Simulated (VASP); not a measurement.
GaSb, 4 atoms in the cell. The cell holds a slab with vacuum, 4 atoms: a = 4.349 Å, b = 4.349 Å, c = 18.910 Å, α = 90.00°, β = 90.00°, γ = 120.00°.  This cell differs from its parent crystal: layers slid over each other.

| Quantity | Value |
| --- | --- |
| Program | VASP 6.6.1 |
| Task | single point |
| Functional | PBE |
| Dispersion | D3(BJ) |
| Potentials or basis | VASP PAW PBE potentials, release 64 (Ga_d, Sb) |
| Cutoff | 400 eV |
| k mesh | 6 × 6 × 1 |
| Occupations | gaussian, width 0.05 eV |
| Spin | no spin polarisation |
| Dipole correction | yes |
| Further INCAR settings | ALGO = Normal; EDIFF = 1e-06; NBANDS = 26; NELMDL = -8 |

Potentials or basis: VASP PAW PBE potentials, release 64 (Ga_d, Sb).

Command:

```bash
$ cat potpaw_PBE.64/Ga_d/POTCAR potpaw_PBE.64/Sb/POTCAR > POTCAR
$ mpirun -np 1 vasp_std > vasp.out
```

Hardware: 1 thread of Intel(R) Xeon(R) Processor (Emerald Rapids) (shared host).

Task: How long does it take, and how much memory?

Result: Run time: 110 s on 1 thread of Intel(R) Xeon(R) Processor (Emerald Rapids), on a shared host, peak memory 0.32 GiB. Counts: scf iterations 24, k points 13.
